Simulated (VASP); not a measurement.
A run of VASP 6.6.1 is set up as follows.

The input INCAR:

```
SYSTEM = NdTe
ALGO = Normal
EDIFF = 1E-6
ENCUT = 520
GGA = PE
GGA_COMPAT = .False.
ISIF = 2
ISMEAR = -1
ISPIN = 2
LASPH = .True.
LCHARG = .False.
LMAXMIX = 6
LORBIT = 11
LREAL = .False.
LWAVE = .False.
MAGMOM = 3 0
NBANDS = 21
NELM = 200
PREC = Accurate
SIGMA = 0.1
```

Contents of KPOINTS:

```
k-points
0
Gamma
  1 1 1
  0 0 0
```

The input POSCAR:

```
NdTe
1.0
   11.0000000000      0.0000000000      0.0000000000
    0.0000000000     11.0000000000      0.0000000000
    0.0000000000      0.0000000000     11.0000000000
Nd Te
1 1
Direct
    0.5054027967      0.4954539617      0.3787655824
    0.5054027967      0.4954539617      0.6333110369
```

Potentials or basis: VASP PAW PBE potentials, release 64 (Nd, Te).

Command:

```console
$ cat potpaw_PBE.64/Nd/POTCAR potpaw_PBE.64/Te/POTCAR > POTCAR
$ mpirun -np 1 vasp_gam > vasp.out
```

Problem. Predict the net moment.

Solution. 3.99 μB per cell.

Problem. Estimate the site moments.

Solution. Nd +3.51; Te -0.09 μB.

Problem. Predict the largest force.

Solution. 0.366 eV/Å.

Forces on the atoms (eV/Å):
```
Nd   0.000  0.000  0.366
Te   0.000  0.000 -0.366
```

Caveat: the magnetic or orbital state may not be the lowest. The state reached can hang on the start; a lower one may exist.

Cost: the PBE single point behind this (2 atoms in its input) took 4.5 min (wall time) on one MPI rank of Intel Xeon 8481C. The host was shared with other jobs.
